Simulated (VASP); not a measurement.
GaSnO3: single point with r2SCAN

Crystal: GaSnO3.

```
CELL_PARAMETERS angstrom
1.57710 2.81732 0.01213
-1.65668 2.86327 0.02844
-0.05935 0.08519 11.90756
ATOMIC_POSITIONS crystal
O 0.33269 0.30439 0.08425
O 0.71370 0.63062 0.59761
O 0.36023 0.37786 0.40944
O 0.52806 0.71012 0.90679
O 0.02429 0.95881 0.24459
O 0.97535 0.02850 0.74878
Ga 0.27780 0.33638 0.27945
Ga 0.64809 0.63801 0.74976
Sn 0.05366 0.97196 0.02925
Sn 0.93191 0.99830 0.51596
```

```yaml
Program: VASP 6.6.1
Task: single point
Functional: r2SCAN
Potentials_or_basis: VASP PAW PBE potentials, release 64 (O, Ga_d, Sn_d)
Cutoff: 520 eV
k_mesh: 6 × 6 × 2
Occupations: fermi-dirac, width 0.1 eV
Spin: no spin polarisation
```

| Property | Result |
| --- | --- |
| Pressure | 41.6 GPa |
| Largest force | 8.020 eV/Å |
| Band gap on the k mesh | zero (band 45 reaches 10.66 eV, above the bottom of band 46 at 8.02 eV) |
| Valence electrons inside the program's atomic spheres | O 5.19, 5.20, 5.23, 5.07, 5.12, 5.17; Ga 12.09, 11.92; Sn 12.49, 12.46 |

Forces in eV/Å, atoms in the order of the input:
```
O    0.210  2.688  2.602
O   -0.645 -1.121 -0.054
O    0.125  1.049  6.612
O    1.853  0.883  1.591
O   -1.683  0.036 -0.935
O    2.010 -2.761 -0.636
Ga   1.349 -1.453 -7.771
Ga  -2.465  2.006  2.808
Sn  -1.479 -3.154 -3.669
Sn   0.727  1.827 -0.548
```

Stress tensor (GPa, compression positive):
```
37.73 -5.32  3.71
-5.32 37.91  4.01
 3.71  4.01 49.26
```

Levels at points of the mesh, in eV from the Fermi level:
| k point | band 41 | band 42 | band 43 | band 44 | band 45 | band 46 | band 47 | band 48 | band 49 | band 50 |
| --- | --- | --- | --- | --- | --- | --- | --- | --- | --- | --- |
| (0.00, 0.00, 0.00) | -4.99 | -4.82 | -4.04 | -4.00 | -3.13 | -1.24 | -0.13 | 1.12 | 1.85 | 2.77 |
| (0.50, 0.00, 0.00) | -5.55 | -4.99 | -4.33 | -4.21 | -0.28 | 0.68 | 1.44 | 2.36 | 2.76 | 3.43 |
| (0.00, 0.50, 0.00) | -5.54 | -5.29 | -4.38 | -3.94 | -0.24 | 0.29 | 2.21 | 2.64 | 3.06 | 4.16 |
| (0.50, 0.50, 0.00) | -5.67 | -5.34 | -4.45 | -3.93 | -0.31 | 0.35 | 2.16 | 2.89 | 3.02 | 3.96 |
| (0.00, 0.00, 0.50) | -5.31 | -4.95 | -4.19 | -4.00 | -2.21 | -2.10 | 0.01 | 1.39 | 1.70 | 2.71 |
| (0.50, 0.00, 0.50) | -5.69 | -4.85 | -4.25 | -4.20 | -0.30 | 0.64 | 1.53 | 2.30 | 2.77 | 3.44 |
| (0.00, 0.50, 0.50) | -5.56 | -5.06 | -4.34 | -3.89 | -0.25 | 0.28 | 2.25 | 2.64 | 3.05 | 4.13 |
| (0.50, 0.50, 0.50) | -5.69 | -5.11 | -4.45 | -3.93 | -0.31 | 0.35 | 2.23 | 2.83 | 3.03 | 3.96 |

Wall time 13 min on 1 thread of AMD EPYC 9R45 96-Core Processor (Zen 5) (shared host), peak memory 0.34 GiB.

Caveat: the k points lie up to 0.38 Å⁻¹ apart; the PAW data sets were made with another functional, which shifts forces and pressure a little; spin-orbit coupling is left out, which moves the levels of the heavy elements; tetrahedron occupations give inexact forces and stress in metals.
